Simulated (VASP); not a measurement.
A run of VASP 6.6.1 is set up as follows.

INCAR

```
  PREC = Accurate
  ENCUT = 520
  EDIFF = 1E-6
  ISMEAR = -1
  SIGMA = 0.1298
  LREAL = False
  LASPH = True
  NELM = 150
  ALGO = Normal
  ISIF = 2
  LWAVE = False
  LCHARG = False
  ISPIN = 2
  MAGMOM = 0 0 0 0
  LORBIT = 11
  LMAXMIX = 4
  LDAU = True
  LDAUTYPE = 2
  LDAUL = 2 -1
  LDAUU = 1.28 0
  LDAUJ = 0 0
  LDAUPRINT = 1
  GGA = PS
  ISYM = 0
  NBANDS = 30
```

The input KPOINTS:

```
Automatic mesh
0
Gamma
  7 7 7
```

File POSCAR:

```
WC
1.0
   -2.8958430700      0.0000000000     -2.8279795600
    1.4479215400     -2.5078716600      0.0000000000
   -2.8958430700      0.0000000000      2.8279795600
W C
2 2
Direct
    0.0000000000      0.0000000000      0.0000000000
    0.5000000000      0.0000000000      0.5000000000
    0.9166650000      0.6666700000      0.4166650000
    0.4166650000      0.6666700000      0.9166650000
```

Potentials or basis: VASP PAW PBE potentials, release 64 (W_sv, C).

Command:

```bash
$ cat potpaw_PBE.64/W_sv/POTCAR potpaw_PBE.64/C/POTCAR > POTCAR
$ mpirun -np 1 vasp_std > vasp.out
```

Q: Predict the net moment.

A: 0.00 μB per cell.

Q: Estimate the pressure.

A: 4.8 GPa.

Q: What does it give for the band gap on the k mesh?

A: Zero (filled and empty bands overlap).

Forces in eV/Å, atoms in the order of the input:
```
W   -0.002 -0.002  0.000
W   -0.002 -0.002  0.000
C    0.002  0.002  0.000
C    0.002  0.002  0.000
```

Caveat: the cell stands under pressure; the PAW data sets were made with another functional, which shifts forces and pressure a little; spin-orbit coupling is left out, which moves the levels of the heavy elements; the U is typed as a test and isn't derived for this compound.

Cost: the PBEsol+U single point behind this (4 atoms in its input) took 2.2 min of wall time on one MPI rank of Intel Xeon 6975P-C (Granite Rapids). The host was shared with other jobs.
